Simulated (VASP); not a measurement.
## Sn2GeO2: relaxation of cell and atoms with PBE

The system is Sn2GeO2.

```xyz
5
Lattice="5.2011 0.0000 0.0000 -2.6006 4.5043 0.0000 0.0000 0.0000 4.3873" Properties=species:S:1:pos:R:3 pbc="T T T"
Sn    0.0000    3.0029    1.0284
Sn    2.6006    1.5014    1.0284
Ge    0.0000    0.0000    2.2519
O     0.0000    3.0029    3.0892
O     2.6006    1.5014    3.0892
```

The cell was generated, and may not be a known phase.

| Quantity | Value |
| --- | --- |
| Program | VASP 6.6.1 |
| Task | relaxation of cell and atoms |
| Functional | PBE |
| Potentials or basis | VASP PAW PBE potentials, release 64 (Sn_d, Ge_d, O) |
| Cutoff | 600 eV |
| k mesh | 3 × 3 × 3 |
| Occupations | gaussian, width 0.15 eV |
| Spin | no spin polarisation |
| Dipole correction | no |
| Further INCAR settings | ALGO = Normal; EDIFF = 1e-07; IBRION = 2; EDIFFG = -0.08; NSW = 36; ISIF = 3 |

The relaxed volume is 19.46 Å³/atom and the relaxed cell is a = 5.224 Å, b = 5.224 Å, c = 4.117 Å, α = 90.00°, β = 90.00°, γ = 120.00°. The space group after relaxing (to 0.1 Å) is P6mm (No. 183). The energy gained by relaxing is 92.4 meV/atom and the ionic steps are 16. The pressure after relaxing is -0.4 GPa. The largest force after relaxing is 0.073 eV/Å and the band gap on the k mesh is zero (bands 27 and 28 overlap by 0.37 eV).

Forces in eV/Å, atoms in the order of the input:
```
Sn   0.000  0.000 -0.023
Sn   0.000  0.000 -0.023
Ge   0.000  0.000 -0.073
O    0.000  0.000  0.059
O    0.000  0.000  0.059
```

Stress tensor (GPa, compression positive):
```
-0.46  0.00  0.00
 0.00 -0.46  0.00
 0.00  0.00 -0.21
```

The path:
| step | energy change (eV) | largest force (eV/Å) | pressure (GPa) | volume (Å³) |
| --- | --- | --- | --- | --- |
| 1 | 0.0000 | 0.9641 | -4.95 | 102.78 |
| 2 | -0.3764 | 1.1061 | 2.23 | 93.53 |
| 3 | -0.3763 | 1.1036 | 2.26 | 93.50 |
| 4 | -0.2934 | 1.7050 | 3.77 | 93.09 |
| 5 | -0.4363 | 0.1466 | 2.18 | 93.33 |
| 6 | -0.4422 | 0.0937 | -1.39 | 96.40 |
| 7 | -0.4531 | 0.0926 | 0.12 | 95.00 |
| 8 | -0.4542 | 0.1019 | 0.05 | 95.21 |
| 9 | -0.4544 | 0.1056 | 0.03 | 95.30 |
| 10 | -0.4555 | 0.1092 | 0.02 | 95.45 |
| 11 | -0.4579 | 0.1186 | 0.02 | 95.90 |
| 12 | -0.4585 | 0.1450 | 0.07 | 96.81 |
| 13 | -0.4590 | 0.1249 | 0.05 | 96.42 |
| 14 | -0.4595 | 0.1193 | 0.00 | 96.51 |
| 15 | -0.4607 | 0.1023 | -0.13 | 96.77 |
| 16 | -0.4622 | 0.0732 | -0.38 | 97.30 |

Final structure:
```
Sn Ge O
1.0
     5.22385    0.00000    0.00000
    -2.61193    4.52399    0.00000
     0.00000    0.00000    4.11714
Sn Ge O
2 1 2
Direct
  0.33333 0.66667 0.22258
  0.66667 0.33333 0.22258
  0.00000 0.00000 0.49262
  0.33333 0.66667 0.72626
  0.66667 0.33333 0.72626
```

Levels at points of the mesh, in eV from the Fermi level:
| k point | band 24 | band 25 | band 26 | band 27 | band 28 | band 29 | band 30 | band 31 |
| --- | --- | --- | --- | --- | --- | --- | --- | --- |
| (0.00, 0.00, 0.00) | -2.85 | -2.85 | -1.07 | 0.41 | 0.41 | 1.01 | 1.01 | 1.91 |

Wall time 7.8 min on 1 thread of Intel(R) Xeon(R) Processor (Emerald Rapids), with other jobs on the host, peak memory 0.27 GiB.

Caveat: the k points lie up to 0.51 Å⁻¹ apart in the final cell; spin-orbit coupling is left out, which moves the levels of the heavy elements; the relaxation stopped at a loose force limit of 0.08 eV/Å, so its end isn't a converged minimum.
